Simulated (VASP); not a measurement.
# Si (Fd-3m) in VASP: relaxation of volume and atoms at fixed shape with LDA

Aim: the relaxation of volume and atoms at fixed shape of Si with LDA.

Everything below comes from runs of VASP 6.6.1. Logs are shortened: lines on timing, memory, paths and dates and some standing lists are left out, and cuts for length are marked.

### Step 1. The cell of the first run

It takes space group Fd-3m (No. 227, cubic). The conventional cell has a = 5.427 Å, b = 5.427 Å, c = 5.427 Å, α = 90.00°, β = 90.00°, γ = 90.00°. Si (site symmetry -43m) has 4 Si at 2.35 Å within 3.1 Å.

### Step 2. Relaxation of volume and atoms at fixed shape, LDA

INCAR

```
ALGO     = Normal         # electronic algorithm
EDIFF    = 1E-7           # SCF threshold, eV
EDIFFG   = -0.03          # ionic threshold
ENCUT    = 500            # plane-wave cutoff, eV
GGA      = CA             # functional
GGA_COMPAT= F            
IBRION   = 2              # ionic algorithm
ISIF     = 8              # what is computed and relaxed
ISMEAR   = -1             # smearing method
LASPH    = T              # aspherical terms in the spheres
LCHARG   = F              # write CHGCAR
LREAL    = F              # projectors in reciprocal space
LWAVE    = F              # write WAVECAR
NELM     = 120            # most SCF steps
NELMIN   = 4            
NSW      = 80             # ionic steps
PREC     = Accurate       # precision mode
SIGMA    = 0.05           # smearing width, eV
```

KPOINTS

```
k-points
0
Gamma
  8 8 8
```

POSCAR

```
Si
1.0
    0.0000000000      2.7135600000      2.7135600000
    2.7135600000      0.0000000000      2.7135600000
    2.7135600000      2.7135600000      0.0000000000
Si
2
Direct
    0.7500000000      0.7500000000      0.7500000000
    0.5000000000      0.5000000000      0.5000000000
```

Potentials or basis: VASP PAW LDA potentials, release 64 (Si).

On the command line:

```sh
> cat potpaw_LDA.64/Si/POTCAR > POTCAR
> mpirun -np 1 vasp_std > vasp.out
```

OUTCAR:

```text
EDIFF = 1E-7
   EDIFFG = -0.03
   ENCUT = 500
   GGA = CA
   IBRION = 2
   ISIF = 8
   ISMEAR = -1
   LASPH = T
   LREAL = F
   NELM = 120
   NELMIN = 4
   NSW = 80
   PREC = Accurate

 ion  position               nearest neighbor table
   1  0.750  0.750  0.750-   2 2.35   2 2.35   2 2.35   2 2.35
   2  0.500  0.500  0.500-   1 2.35   1 2.35   1 2.35   1 2.35

  LATTYP: Found a face centered cubic cell.
 ALAT       =     5.4271200000

  Lattice vectors:

 A1 = (   0.0000000000,   2.7135600000,   2.7135600000)
 A2 = (   2.7135600000,   0.0000000000,   2.7135600000)
 A3 = (   2.7135600000,   2.7135600000,   0.0000000000)

Analysis of symmetry for initial positions (statically):
=====================================================================
 Subroutine PRICEL returns:
 Original cell was already a primitive cell.

 Routine SETGRP: Setting up the symmetry group for a
 face centered cubic supercell.

 Subroutine GETGRP returns: Found 48 space group operations
 (whereof 24 operations were pure point group operations)
 out of a pool of 48 trial point group operations.

The static configuration has the point symmetry T_d .
 The point group associated with its full space group is O_h .

Analysis of symmetry for dynamics (positions and initial velocities):
=====================================================================
 Subroutine PRICEL returns:
 Original cell was already a primitive cell.

 Routine SETGRP: Setting up the symmetry group for a
 face centered cubic supercell.

 Subroutine GETGRP returns: Found 48 space group operations
 (whereof 24 operations were pure point group operations)
 out of a pool of 48 trial point group operations.

The dynamic configuration has the point symmetry T_d .
 The point group associated with its full space group is O_h .

 Subroutine INISYM returns: Found 48 space group operations
 (whereof 24 operations are pure point group operations),
 and found     1 'primitive' translations

----------------------------------------------------------------------------------------

                                     Primitive cell

  volume of cell :      39.9621

  direct lattice vectors                    reciprocal lattice vectors
     0.000000000  2.713560000  2.713560000    -0.184259792  0.184259792  0.184259792
     2.713560000  0.000000000  2.713560000     0.184259792 -0.184259792  0.184259792
     2.713560000  2.713560000  0.000000000     0.184259792  0.184259792 -0.184259792

  length of vectors
     3.837553354  3.837553354  3.837553354     0.319147321  0.319147321  0.319147321

  position of ions in fractional coordinates (direct lattice)
     0.750000000  0.750000000  0.750000000
     0.500000000  0.500000000  0.500000000

  ion indices of the primitive-cell ions
   primitive index   ion index
                 1           1
                 2           2

----------------------------------------------------------------------------------------

 KPOINTS: k-points

Automatic generation of k-mesh.
 Grid dimensions read from file:
 generate k-points for:    8    8    8

 Generating k-lattice:

  Cartesian coordinates                     Fractional coordinates (reciprocal lattice)
    -0.023032474  0.023032474  0.023032474     0.125000000  0.000000000  0.000000000
     0.023032474 -0.023032474  0.023032474     0.000000000  0.125000000  0.000000000
     0.023032474  0.023032474 -0.023032474     0.000000000  0.000000000  0.125000000

  Length of vectors
     0.039893415  0.039893415  0.039893415

  Shift w.r.t. Gamma in fractional coordinates (k-lattice)
     0.000000000  0.000000000  0.000000000

 Subroutine IBZKPT returns following result:
 ===========================================

 Found     29 irreducible k-points:

 Following reciprocal coordinates:
            Coordinates               Weight
  0.000000  0.000000  0.000000      1.000000
  0.125000  0.000000  0.000000      8.000000
  0.250000  0.000000  0.000000      8.000000
  0.375000  0.000000  0.000000      8.000000
  0.500000  0.000000  0.000000      4.000000
  0.125000  0.125000  0.000000      6.000000
[... 16 lines left out ...]
  0.500000  0.250000  0.125000     48.000000
 -0.375000  0.250000  0.125000     24.000000
 [... further k-points ...]
   k-points           NKPTS =     29   k-points in BZ     NKDIM =     29   number of bands    NBANDS=      8
   number of dos      NEDOS =    301   number of ions     NIONS =      2
   total plane-waves  NPLWV =  21952
   dimension x,y,z NGX =    28 NGY =   28 NGZ =   28
   dimension x,y,z NGXF=    56 NGYF=   56 NGZF=   56
   ions per type =               2
   NGX,Y,Z   is equivalent  to a cutoff of  12.13, 12.13, 12.13 a.u.
   NGXF,Y,Z  is equivalent  to a cutoff of  24.26, 24.26, 24.26 a.u.
 SYSTEM =  unknown system
   PREC   = accura    normal or accurate (medium, high low for compatibility)
   ISTART =      0    job   : 0-new  1-cont  2-samecut
   ICHARG =      2    charge: 1-file 2-atom 10-const
   ISPIN  =      1    spin polarized calculation?
   LNONCOLLINEAR =      F non collinear calculations
   LSORBIT =      F    spin-orbit coupling
   LASPH  =      T    aspherical Exc in radial PAW
   ENCUT  =  500.0 eV  36.75 Ry    6.06 a.u.   7.00  7.00  7.00*2*pi/ulx,y,z
   NELM   =    120;   NELMIN=  4; NELMDL= -5     # of ELM steps
   EDIFF  = 0.1E-06   stopping-criterion for ELM
   LREAL  =      F    real-space projection
   EDIFFG = -.3E-01   stopping-criterion for IOM
   NSW    =     80    number of steps for IOM
   IBRION =      2    ionic relax: 0-MD 1-quasi-New 2-CG
   NFREE  =      1    steps in history (QN), initial steepest desc. (CG)
   ISIF   =      8    stress and relaxation
   ISYM   =      2    0-nonsym 1-usesym 2-fastsym
   POTIM  = 0.5000    time-step for ionic-motion
   TEBEG  =    0.0;   TEEND  =   0.0 temperature during run
   PSTRESS=    0.0 pullay stress
   NELECT =       8.0000    total number of electrons
   NUPDOWN=      -1.0000    fix difference up-down
   EMIN   =  10.00;   EMAX   =-10.00  energy-range for DOS
   EFERMI =   0.00;   METHOD = LEGACY
   ISMEAR =    -1;   SIGMA  =   0.05  broadening in eV -4-tet -1-fermi 0-gaus
   EFERMI_NEDOS =   21; number of points for ismear=-14 and -15
   IALGO  =     38    algorithm
   IMIX   =      4    mixing-type and parameters
     AMIX     =   0.40;   BMIX     =  1.00
     AMIX_MAG =   1.60;   BMIX_MAG =  1.00
  volume/ion in A,a.u.               =      19.98       134.84
  Fermi-wavevector in a.u.,A,eV,Ry     =   0.957684  1.809760 12.478691  0.917158
  Thomas-Fermi vector in A             =   2.086724
   LORBIT       =      0    0 simple, 1 ext, 2 COOP (PROOUT), +10 PAW based schemes
   GGA     = CA    functional components
   LHFCALC =     F    Hartree Fock is set to
   AEXX    =    0.0000 exact exchange contribution
   IVDW    =     0    specifies the selected vdW correction
   LEPSILON=     F    determine dielectric tensor
   LRPA    =     F    only Hartree local field effects (RPA)
 conjugate gradient relaxation of ions
 non-spin polarized calculation
  energy-cutoff  :      500.00
  volume of cell :       39.96
 maximum number of plane-waves:      1036
   NGX = 13   NGY = 13   NGZ = 13

--------------------------------------- Ionic step        1  -------------------------------------------

 number of electron       8.0000001 magnetization

 Free energy of the ion-electron system (eV)
  ---------------------------------------------------
  ext. energy  EPLUGINS =         0.00000000
  ---------------------------------------------------
  free energy    TOTEN  =       -11.91347728 eV

  energy without entropy =      -11.91340749  energy(sigma->0) =      -11.91344238

------------------------ aborting loop because EDIFF is reached ----------------------------------------

  FORCE on cell =-STRESS in cart. coord.  units (eV):
  Direction    XX          YY          ZZ          XY          YZ          ZX
  --------------------------------------------------------------------------------------
  -------------------------------------------------------------------------------------
  Total       -0.3141851     -0.3141851     -0.3141851      0.0000000      0.0000000      0.0000000
  in kB      -12.5964430    -12.5964430    -12.5964430      0.0000000      0.0000000      0.0000000
  external PRESSURE =     -12.5964430 kB  Pullay stress =       0.0000000 kB

 VOLUME and BASIS-vectors are now :
 -----------------------------------------------------------------------------
  energy-cutoff  :      500.00
  volume of cell :       39.96
      direct lattice vectors                 reciprocal lattice vectors
     0.000000000  2.713560000  2.713560000    -0.184259792  0.184259792  0.184259792
     2.713560000  0.000000000  2.713560000     0.184259792 -0.184259792  0.184259792
     2.713560000  2.713560000  0.000000000     0.184259792  0.184259792 -0.184259792
[... 37 lines left out ...]
 POSITION                                       TOTAL-FORCE (eV/Angst)
 -----------------------------------------------------------------------------------
      4.03949      4.03949      4.03949        -0.000000      0.000000     -0.000000
      2.69300      2.69300      2.69300         0.000000     -0.000000      0.000000
 -----------------------------------------------------------------------------------
    total drift:                                0.000000      0.000000     -0.000000

  FREE ENERGIE OF THE ION-ELECTRON SYSTEM (eV)
  ---------------------------------------------------
  free  energy   TOTEN  =       -11.9145298933 eV

  energy  without entropy=      -11.9144348602  energy(sigma->0) =      -11.91448238

--------------------------------------- Ionic step        3  -------------------------------------------

 number of electron       8.0000001 magnetization

 Free energy of the ion-electron system (eV)
  ---------------------------------------------------
  ext. energy  EPLUGINS =         0.00000000
  ---------------------------------------------------
  free energy    TOTEN  =       -11.91559508 eV

  energy without entropy =      -11.91551154  energy(sigma->0) =      -11.91555331

 E-fermi :   6.1529     XC(G=0):  -9.6631

 val. band max:        5.9292673607   @ k =   0.0000   0.0000   0.0000
 cond. band min:       6.4195041736   @ k =   0.3750   0.3750   0.0000
 fundamental gap:      0.4902368130
 Fermi energy:         6.1528990917

 k-point     1 :       0.0000    0.0000    0.0000
  band No.  band energies     occupation
      1      -6.1340      2.00000
      2       5.9293      1.97742
      3       5.9293      1.97742
      4       5.9293      1.97742
      5       8.4591      0.00000
      6       8.4591      0.00000
      7       8.4591      0.00000
      8       9.3151      0.00000

 k-point     2 :       0.1250    0.0000    0.0000
  band No.  band energies     occupation
      1      -5.9271      2.00000
      2       4.3122      2.00000
      3       5.6352      1.99994
      4       5.6352      1.99994
      5       8.3955      0.00000
      6       8.8895      0.00000
      7       8.8895      0.00000
      8      10.6476      0.00000
[... 221 lines left out ...]
 k-point    23 :       0.5000    0.2500    0.1250
  band No.  band energies     occupation
      1      -3.8819      2.00000
      2       0.0425      2.00000
      3       2.5418      2.00000
      4       3.9642      2.00000
      5       8.7355      0.00000
      6       9.4247      0.00000
      7      10.8930      0.00000
      8      11.8421      0.00000

 k-point    24 :      -0.3750    0.2500    0.1250
  band No.  band energies     occupation
      1      -3.2121      2.00000
      2      -0.9257      2.00000
      3       2.4151      2.00000
      4       3.7286      2.00000
      5       8.9483      0.00000
      6       8.9692      0.00000
      7      11.8199      0.00000
      8      12.9962      0.00000

 [... further k-points ...]

------------------------ aborting loop because EDIFF is reached ----------------------------------------

  FORCE on cell =-STRESS in cart. coord.  units (eV):
  Direction    XX          YY          ZZ          XY          YZ          ZX
  --------------------------------------------------------------------------------------
  -------------------------------------------------------------------------------------
  Total       -0.0001426     -0.0001426     -0.0001426      0.0000000      0.0000000      0.0000000
  in kB       -0.0057957     -0.0057957     -0.0057957      0.0000000      0.0000000      0.0000000
  external PRESSURE =      -0.0057957 kB  Pullay stress =       0.0000000 kB

 VOLUME and BASIS-vectors are now :
 -----------------------------------------------------------------------------
  energy-cutoff  :      500.00
  volume of cell :       39.43
      direct lattice vectors                 reciprocal lattice vectors
     0.000000000  2.701472911  2.701472911    -0.185084218  0.185084218  0.185084218
     2.701472911  0.000000000  2.701472911     0.185084218 -0.185084218  0.185084218
     2.701472911  2.701472911  0.000000000     0.185084218  0.185084218 -0.185084218

 POSITION                                       TOTAL-FORCE (eV/Angst)
 -----------------------------------------------------------------------------------
      4.05221      4.05221      4.05221        -0.000000     -0.000000     -0.000000
      2.70147      2.70147      2.70147         0.000000      0.000000      0.000000
 -----------------------------------------------------------------------------------
    total drift:                                0.000000      0.000000     -0.000000

  FREE ENERGIE OF THE ION-ELECTRON SYSTEM (eV)
  ---------------------------------------------------
  free  energy   TOTEN  =       -11.9155950814 eV

  energy  without entropy=      -11.9155115363  energy(sigma->0) =      -11.91555331

 reached required accuracy - stopping structural energy minimisation
```

It took 9.6 s on 1 thread of Intel Xeon 8481C, shared host; peak memory 0.13 GiB.

Results:

```yaml
Free_energy: -11.9156 eV
Relaxed_volume: 19.72 Å³/atom
Relaxed_cell: a = 3.820 Å, b = 3.820 Å, c = 3.820 Å, α = 60.00°, β = 60.00°, γ = 60.00°
Space_group_after_relaxing_to_0.1_Å: Fd-3m (No. 227)
Energy_gained_by_relaxing: 1.1 meV/atom
Ionic_steps: 3
Pressure_after_relaxing: 0.0 GPa
Band_gap_on_the_k_mesh: 0.49 eV (least direct gap 2.53 eV)
```

Step by step:
| step | energy change (eV) | largest force (eV/Å) | pressure (GPa) | volume (Å³) |
| --- | --- | --- | --- | --- |
| 1 | 0.0000 | 0.0000 | -1.26 | 39.96 |
| 2 | -0.0011 | 0.0000 | 0.93 | 39.06 |
| 3 | -0.0021 | 0.0000 | 0.00 | 39.43 |

Final structure:
```
Si
1.0
     0.00000    2.70147    2.70147
     2.70147    0.00000    2.70147
     2.70147    2.70147    0.00000
Si
2
Direct
  0.75000 0.75000 0.75000
  0.50000 0.50000 0.50000
```

Levels at points of the mesh, in eV from the valence-band top:
| k point | band 1 | band 2 | band 3 | band 4 | band 5 | band 6 | band 7 | band 8 |
| --- | --- | --- | --- | --- | --- | --- | --- | --- |
| (0.00, 0.00, 0.00) | -12.06 | 0.00 | 0.00 | 0.00 | 2.53 | 2.53 | 2.53 | 3.39 |
| (0.50, 0.00, 0.00) | -9.69 | -7.06 | -1.21 | -1.21 | 1.48 | 3.28 | 3.28 | 7.54 |
| (0.50, 0.50, 0.00) | -7.86 | -7.86 | -2.89 | -2.89 | 0.57 | 0.57 | 10.11 | 10.11 |
